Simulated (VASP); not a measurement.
# Si5N (R32) in VASP: a series of runs

The runs below take Si5N through relaxation of cell and atoms, single point, with PBE.

Program: VASP 6.6.1. These are calculated values, not measurements. Logs are shortened: lines on timing, memory, paths and dates and some standing lists are left out, and cuts for length are marked.

## Step 1: The cell of the first run

The structure is trigonal, space group R32 (No. 155). Conventional cell: a = 5.157 Å, b = 5.157 Å, c = 13.836 Å, α = 90.00°, β = 90.00°, γ = 120.00°. Si (site symmetry 2) has 10 Si at 2.81 to 3.35 Å and 2 N at 2.82 Å within 3.7 Å. Within 3.9 Å of Si (site symmetry 3) lie 12 Si at 2.89 to 3.87 Å and 3 N at 2.98 Å. Within 3.7 Å of N (site symmetry 32) lie 12 Si at 2.82 to 2.98 Å.

The cell was generated, and may not be a known phase.

## Step 2: Relaxation of cell and atoms, PBE

Contents of INCAR:

```
  PREC = Accurate
  ENCUT = 600
  EDIFF = 1E-7
  ISMEAR = 0
  SIGMA = 0.2
  LREAL = F
  LASPH = T
  NELM = 120
  ALGO = Normal
  ISIF = 3
  LWAVE = F
  LCHARG = F
  GGA = PE
  IBRION = 2
  NSW = 36
  EDIFFG = -0.08
  GGA_COMPAT = F
  NELMIN = 4
```

Contents of KPOINTS:

```
Automatic mesh
0
Gamma
  4 4 4
```

Contents of POSCAR:

```
Si5N
1.0
    2.5783405600      1.4886056200      4.6121583600
   -2.5783405600      1.4886056200      4.6121583600
    0.0000000000     -2.9772112300      4.6121583600
Si N
5 1
Direct
    0.1245954700      0.5000000000      0.8754045300
    0.8754045300      0.1245954700      0.5000000000
    0.5000000000      0.8754045300      0.1245954700
    0.3448401700      0.3448401700      0.3448401700
    0.6551598300      0.6551598300      0.6551598300
    0.0000000000      0.0000000000      0.0000000000
```

Potentials or basis: VASP PAW PBE potentials, release 64 (Si, N).

On the command line:

```
cat potpaw_PBE.64/Si/POTCAR potpaw_PBE.64/N/POTCAR > POTCAR
mpirun -np 1 vasp_std > vasp.out
```

OUTCAR:

```text
PREC = Accurate
   ENCUT = 600
   EDIFF = 1E-7
   ISMEAR = 0
   LREAL = F
   LASPH = T
   NELM = 120
   ISIF = 3
   GGA = PE
   IBRION = 2
   NSW = 36
   EDIFFG = -0.08
   NELMIN = 4

 ion  position               nearest neighbor table
   1  0.125  0.500  0.875-   3 2.81   3 2.81   2 2.81   2 2.81   4 2.89   5 2.89   4 2.95   5 2.95

   2  0.875  0.125  0.500-   3 2.81   1 2.81   1 2.81   3 2.81   5 2.89   4 2.89   5 2.95   4 2.95

   3  0.500  0.875  0.125-   1 2.81   1 2.81   2 2.81   2 2.81   5 2.89   4 2.89   5 2.95   4 2.95

   4  0.345  0.345  0.345-   1 2.89   2 2.89   3 2.89   1 2.95   3 2.95   2 2.95   5 2.99   5 2.99
                             5 2.99
   5  0.655  0.655  0.655-   3 2.89   2 2.89   1 2.89   3 2.95   1 2.95   2 2.95   4 2.99   4 2.99
                             4 2.99
   6  0.000  0.000  0.000-

  LATTYP: Found a trigonal (rhomboedric) cell.
 ALAT       =     5.4896075882
 COS(alpha) =     0.5588076687

  Lattice vectors:

 A1 = (   2.5783405600,   1.4886056200,   4.6121583600)
 A2 = (  -2.5783405600,   1.4886056200,   4.6121583600)
 A3 = (   0.0000000000,  -2.9772112300,   4.6121583600)

Analysis of symmetry for initial positions (statically):
=====================================================================
 Subroutine PRICEL returns:
 Original cell was already a primitive cell.

 Routine SETGRP: Setting up the symmetry group for a
 trigonal (rhombohedral) supercell.

 Subroutine GETGRP returns: Found  6 space group operations
 (whereof  6 operations were pure point group operations)
 out of a pool of 12 trial point group operations.

The static configuration has the point symmetry D_3 .

Analysis of symmetry for dynamics (positions and initial velocities):
=====================================================================
 Subroutine PRICEL returns:
 Original cell was already a primitive cell.

 Routine SETGRP: Setting up the symmetry group for a
 trigonal (rhombohedral) supercell.

 Subroutine GETGRP returns: Found  6 space group operations
 (whereof  6 operations were pure point group operations)
 out of a pool of 12 trial point group operations.

The dynamic configuration has the point symmetry D_3 .

 Subroutine INISYM returns: Found  6 space group operations
 (whereof  6 operations are pure point group operations),
 and found     1 'primitive' translations

----------------------------------------------------------------------------------------

                                     Primitive cell

  volume of cell :     106.2124

  direct lattice vectors                    reciprocal lattice vectors
     2.578340560  1.488605620  4.612158360     0.193923180  0.111961600  0.072272742
    -2.578340560  1.488605620  4.612158360    -0.193923180  0.111961600  0.072272742
     0.000000000 -2.977211230  4.612158360     0.000000000 -0.223923200  0.072272743

  length of vectors
     5.489607588  5.489607588  5.489607586     0.235297575  0.235297575  0.235297575

  position of ions in fractional coordinates (direct lattice)
     0.124595470  0.500000000  0.875404530
     0.875404530  0.124595470  0.500000000
     0.500000000  0.875404530  0.124595470
     0.344840170  0.344840170  0.344840170
     0.655159830  0.655159830  0.655159830
     0.000000000  0.000000000  0.000000000

  ion indices of the primitive-cell ions
   primitive index   ion index
                 1           1
                 2           2
                 3           3
                 4           4
                 5           5
                 6           6

----------------------------------------------------------------------------------------

 KPOINTS: Automatic mesh

Automatic generation of k-mesh.
 Grid dimensions read from file:
 generate k-points for:    4    4    4

 Generating k-lattice:

  Cartesian coordinates                     Fractional coordinates (reciprocal lattice)
     0.048480795  0.027990400  0.018068186     0.250000000  0.000000000  0.000000000
    -0.048480795  0.027990400  0.018068186     0.000000000  0.250000000  0.000000000
     0.000000000 -0.055980800  0.018068186     0.000000000  0.000000000  0.250000000

  Length of vectors
     0.058824394  0.058824394  0.058824394

  Shift w.r.t. Gamma in fractional coordinates (k-lattice)
     0.000000000  0.000000000  0.000000000

 Subroutine IBZKPT returns following result:
 ===========================================

 Found     13 irreducible k-points:

 Following reciprocal coordinates:
            Coordinates               Weight
  0.000000  0.000000  0.000000      1.000000
  0.250000 -0.000000 -0.000000      6.000000
  0.500000 -0.000000 -0.000000      3.000000
  0.250000  0.250000 -0.000000      6.000000
  0.500000  0.250000 -0.000000     12.000000
 -0.250000  0.250000  0.000000      6.000000
  0.500000  0.500000 -0.000000      3.000000
  0.250000  0.250000  0.250000      2.000000
  0.500000  0.250000  0.250000      6.000000
 -0.250000  0.250000  0.250000      6.000000
  0.500000  0.500000  0.250000      6.000000
 -0.250000  0.500000  0.250000      6.000000
  0.500000  0.500000  0.500000      1.000000
   k-points           NKPTS =     13   k-points in BZ     NKDIM =     13   number of bands    NBANDS=     16
   number of dos      NEDOS =    301   number of ions     NIONS =      6
   total plane-waves  NPLWV = 110592
   dimension x,y,z NGX =    48 NGY =   48 NGZ =   48
   dimension x,y,z NGXF=    96 NGYF=   96 NGZF=   96
   ions per type =               5   1
   NGX,Y,Z   is equivalent  to a cutoff of  14.54, 14.54, 14.54 a.u.
   NGXF,Y,Z  is equivalent  to a cutoff of  29.07, 29.07, 29.07 a.u.
 SYSTEM =  unknown system
   PREC   = accura    normal or accurate (medium, high low for compatibility)
   ISTART =      0    job   : 0-new  1-cont  2-samecut
   ICHARG =      2    charge: 1-file 2-atom 10-const
   ISPIN  =      1    spin polarized calculation?
   LNONCOLLINEAR =      F non collinear calculations
   LSORBIT =      F    spin-orbit coupling
   LASPH  =      T    aspherical Exc in radial PAW
   ENCUT  =  600.0 eV  44.10 Ry    6.64 a.u.  10.96 10.96 10.96*2*pi/ulx,y,z
   NELM   =    120;   NELMIN=  4; NELMDL= -5     # of ELM steps
   EDIFF  = 0.1E-06   stopping-criterion for ELM
   LREAL  =      F    real-space projection
   EDIFFG = -.8E-01   stopping-criterion for IOM
   NSW    =     36    number of steps for IOM
   IBRION =      2    ionic relax: 0-MD 1-quasi-New 2-CG
   NFREE  =      1    steps in history (QN), initial steepest desc. (CG)
   ISIF   =      3    stress and relaxation
   ISYM   =      2    0-nonsym 1-usesym 2-fastsym
   POTIM  = 0.5000    time-step for ionic-motion
   TEBEG  =    0.0;   TEEND  =   0.0 temperature during run
   PSTRESS=    0.0 pullay stress
   NELECT =      25.0000    total number of electrons
   NUPDOWN=      -1.0000    fix difference up-down
   EMIN   =  10.00;   EMAX   =-10.00  energy-range for DOS
   EFERMI =   0.00;   METHOD = LEGACY
   ISMEAR =     0;   SIGMA  =   0.20  broadening in eV -4-tet -1-fermi 0-gaus
   EFERMI_NEDOS =   21; number of points for ismear=-14 and -15
   IALGO  =     38    algorithm
   IMIX   =      4    mixing-type and parameters
     AMIX     =   0.40;   BMIX     =  1.00
     AMIX_MAG =   1.60;   BMIX_MAG =  1.00
  volume/ion in A,a.u.               =      17.70       119.46
  Fermi-wavevector in a.u.,A,eV,Ry     =   1.010795  1.910125 13.901158  1.021706
  Thomas-Fermi vector in A             =   2.143806
   LORBIT       =      0    0 simple, 1 ext, 2 COOP (PROOUT), +10 PAW based schemes
   GGA     = PE    functional components
   LHFCALC =     F    Hartree Fock is set to
   AEXX    =    0.0000 exact exchange contribution
   IVDW    =     0    specifies the selected vdW correction
   LEPSILON=     F    determine dielectric tensor
   LRPA    =     F    only Hartree local field effects (RPA)
 conjugate gradient relaxation of ions
 non-spin polarized calculation
 Gauss-broadening in eV      SIGMA  =   0.20
  energy-cutoff  :      600.00
  volume of cell :      106.21
 maximum number of plane-waves:      3558
 NGX is ok and might be reduce to    48

--------------------------------------- Ionic step        1  -------------------------------------------

 number of electron      25.0000000 magnetization

 Free energy of the ion-electron system (eV)
  ---------------------------------------------------
  ext. energy  EPLUGINS =         0.00000000
  ---------------------------------------------------
  free energy    TOTEN  =       -28.09788537 eV

  energy without entropy =      -28.01283645  energy(sigma->0) =      -28.05536091

------------------------ aborting loop because EDIFF is reached ----------------------------------------

  FORCE on cell =-STRESS in cart. coord.  units (eV):
  Direction    XX          YY          ZZ          XY          YZ          ZX
  --------------------------------------------------------------------------------------
  -------------------------------------------------------------------------------------
  Total       -9.9482375     -9.9482375    -12.2373359      0.0000000     -0.0000000     -0.0000000
  in kB     -150.0656641   -150.0656641   -184.5959071      0.0000000     -0.0000001     -0.0000000
  external PRESSURE =    -161.5757451 kB  Pullay stress =       0.0000000 kB
[... 101 lines left out ...]
  FREE ENERGIE OF THE ION-ELECTRON SYSTEM (eV)
  ---------------------------------------------------
  free  energy   TOTEN  =       -29.9494905696 eV

  energy  without entropy=      -29.8768068998  energy(sigma->0) =      -29.91314873

 E-fermi :   9.9826     XC(G=0): -11.3500

 val. band max:        9.9809878948   @ k =   0.2500   0.2500   0.2500
 cond. band min:      10.0280624877   @ k =   0.5000   0.5000   0.2500
 fundamental gap:      0.0470745929
 Fermi energy:         9.9826232486

 k-point     1 :       0.0000    0.0000    0.0000
  band No.  band energies     occupation
      1      -5.8656      2.00000
      2      -1.4438      2.00000
      3       3.1406      2.00000
      4       3.5568      2.00000
      5       3.6779      2.00000
      6       4.2226      2.00000
[... 224 lines left out ...]
      3       0.0618      2.00000
      4       3.4139      2.00000
      5       3.5794      2.00000
      6       3.5794      2.00000
[... 8 lines left out ...]
     15      10.9834      0.00000
     16      12.0583      0.00000

[... ionic steps 4 to 9 ...]

--------------------------------------- Ionic step       10  -------------------------------------------

 number of electron      25.0000000 magnetization

------------------------ aborting loop because EDIFF is reached ----------------------------------------
[... 75 lines left out ...]
--------------------------------------- Ionic step       12  -------------------------------------------

 number of electron      25.0000000 magnetization

 Free energy of the ion-electron system (eV)
  ---------------------------------------------------
  ext. energy  EPLUGINS =         0.00000000
  ---------------------------------------------------
  free energy    TOTEN  =       -30.00709214 eV

  energy without entropy =      -29.95135503  energy(sigma->0) =      -29.97922358

 E-fermi :  10.2330     XC(G=0): -11.4389

 val. band max:       10.1724626229   @ k =   0.2500  -0.0000  -0.0000
 cond. band min:      10.2381506564   @ k =   0.5000   0.5000   0.2500
 fundamental gap:      0.0656880335
 Fermi energy:        10.2329630687

 k-point     1 :       0.0000    0.0000    0.0000
  band No.  band energies     occupation
      1      -5.7360      2.00000
      2      -1.2420      2.00000
      3       3.1753      2.00000
      4       3.7086      2.00000
      5       4.0622      2.00000
      6       4.5335      2.00000
[... 269 lines left out ...]
  FREE ENERGIE OF THE ION-ELECTRON SYSTEM (eV)
  ---------------------------------------------------
  free  energy   TOTEN  =       -30.0070921398 eV

  energy  without entropy=      -29.9513550288  energy(sigma->0) =      -29.97922358

 reached required accuracy - stopping structural energy minimisation
```

It took 5.7 min on 1 thread of Intel Xeon (Emerald Rapids), shared host; peak memory 0.33 GiB.

What came out:

| Property | Result |
| --- | --- |
| Free energy | -30.0071 eV |
| Relaxed volume | 12.86 Å³/atom |
| Relaxed cell | a = 4.940 Å, b = 4.940 Å, c = 4.940 Å, α = 55.90°, β = 55.90°, γ = 55.90° |
| Space group after relaxing (to 0.1 Å) | R32 (No. 155) |
| Energy gained by relaxing | 318.2 meV/atom |
| Ionic steps | 12 |
| Pressure after relaxing | 0.6 GPa |
| Largest force after relaxing | 0.047 eV/Å |
| Band gap on the k mesh | zero (an odd number of electrons rules out a gap without spin polarisation) |

Forces on the atoms (eV/Å):
```
Si   0.005  0.009  0.000
Si  -0.010  0.000  0.000
Si   0.005 -0.009  0.000
Si   0.000  0.000 -0.047
Si   0.000  0.000  0.047
N    0.000  0.000  0.000
```

Stress tensor (GPa, compression positive):
```
0.74 0.00 0.00
0.00 0.74 0.00
0.00 0.00 0.24
```

Step by step:
```
step  energy change (eV)  largest force (eV/Å)  pressure (GPa)  volume (Å³)
   1              0.0000                0.1314          -16.16       106.21
   2             -1.8272                0.2876           -2.97        81.05
   3             -1.8516                0.3432           -0.12        78.72
   4             -1.8511                0.3553            0.55        78.23
   5             -1.8690                0.2537            0.58        78.11
   6             -1.8779                0.1437            0.78        77.95
   7             -1.8851                0.1507           -0.64        78.83
   8             -1.8854                0.1517           -0.93        79.01
   9             -1.8924                0.1346           -0.81        78.75
  10             -1.9042                0.0814           -0.38        77.96
  11             -1.9045                0.0843           -0.27        77.78
  12             -1.9092                0.0474            0.57        77.13
```

Final structure:
```yaml
crystal:
  lattice:
    - [2.31522, 1.33669, 4.15406]
    - [-2.31522, 1.33669, 4.15406]
    - [0.00000, -2.67339, 4.15406]
  atoms:
    - { symbol: Si, position: [0.14904, 0.50000, 0.85096] }
    - { symbol: Si, position: [0.85096, 0.14904, 0.50000] }
    - { symbol: Si, position: [0.50000, 0.85096, 0.14904] }
    - { symbol: Si, position: [0.34140, 0.34140, 0.34140] }
    - { symbol: Si, position: [0.65860, 0.65860, 0.65860] }
    - { symbol: N, position: [0.00000, 0.00000, 0.00000] }
```

Caveat: the k points lie up to 0.41 Å⁻¹ apart in the final cell, too coarse for converged energies and pressures of a metal; the volume moved by over 15 % at a fixed basis, so the end points are rough; the highest band is partly filled, so the run has too few bands; an odd number of electrons without spin polarisation forces a metal; a magnetic or distorted state may lie lower; the relaxation stopped at a loose force limit of 0.08 eV/Å, so its end isn't a converged minimum.

## Step 3: Single point, PBE

This run uses another cell than the first one, of 12.85 Å³/atom.

Contents of INCAR:

```
SYSTEM = Si5N
PREC = Accurate ; ENCUT = 600
EDIFF = 1E-6 ; ISMEAR = 0
SIGMA = 0.2 ; LREAL = .FALSE.
LASPH = .TRUE. ; NELM = 120
ALGO = Normal ; ISIF = 2
LWAVE = .FALSE. ; LCHARG = .FALSE.
GGA = PE ; NBANDS = 22
GGA_COMPAT = .FALSE.
```

Contents of KPOINTS:

```
regular mesh
0
G
  4 4 4
  0 0 0
```

Contents of POSCAR:

```
Si5N
1.0
    2.3165890252      1.3374832973      4.1474648472
   -2.3165890252      1.3374832973      4.1474648472
    0.0000000000     -2.6749665946      4.1474648472
Si N
5 1
Direct
    0.6512870830      0.3487129170      0.0000000000
    0.0000000000      0.6512870830      0.3487129170
    0.3487129170      0.0000000000      0.6512870830
    0.1603592794      0.1603592794      0.1603592794
    0.8396407206      0.8396407206      0.8396407206
    0.5000000000      0.5000000000      0.5000000000
```

Potentials or basis: VASP PAW PBE potentials, release 64 (Si, N).

On the command line:

```
cat potpaw_PBE.64/Si/POTCAR potpaw_PBE.64/N/POTCAR > POTCAR
mpirun -np 1 vasp_std > vasp.out
```

It took 34 s on 1 thread of Intel Xeon 8481C, shared host; peak memory 0.23 GiB.

Results (log left out):

* Free energy: -29.9968 eV
* Pressure: 0.5 GPa
* Largest force: 0.055 eV/Å
* Band gap on the k mesh: zero (an odd number of electrons rules out a gap without spin polarisation)

Forces in eV/Å, atoms in the order of the input:
```
Si   0.011  0.000  0.000
Si  -0.006  0.010  0.000
Si  -0.006 -0.010  0.000
Si   0.000  0.000 -0.055
Si   0.000  0.000  0.055
N    0.000  0.000  0.000
```

Levels at points of the mesh, in eV from the Fermi level:
| k point | band 9 | band 10 | band 11 | band 12 | band 13 | band 14 | band 15 | band 16 | band 17 | band 18 |
| --- | --- | --- | --- | --- | --- | --- | --- | --- | --- | --- |
| (0.00, 0.00, 0.00) | -4.84 | -4.45 | -3.54 | -3.21 | -3.21 | -2.20 | -2.20 | 2.58 | 4.03 | 4.03 |
| (0.50, 0.00, 0.00) | -2.76 | -2.75 | -1.22 | -1.20 | -0.50 | 0.89 | 2.11 | 2.85 | 3.49 | 4.09 |
| (0.50, 0.50, 0.00) | -1.69 | -1.37 | -0.13 | 0.27 | 0.48 | 0.52 | 1.19 | 1.48 | 1.97 | 2.82 |
| (0.50, 0.50, 0.50) | -3.58 | -2.49 | -1.59 | -1.59 | -0.27 | -0.27 | 0.98 | 2.08 | 2.98 | 2.98 |

Caveat: the k points lie up to 0.41 Å⁻¹ apart, too coarse for converged energies and pressures of a metal; an odd number of electrons without spin polarisation forces a metal; a magnetic or distorted state may lie lower.

The gap in the log of VASP goes by the Fermi energy; the results here count the filled bands.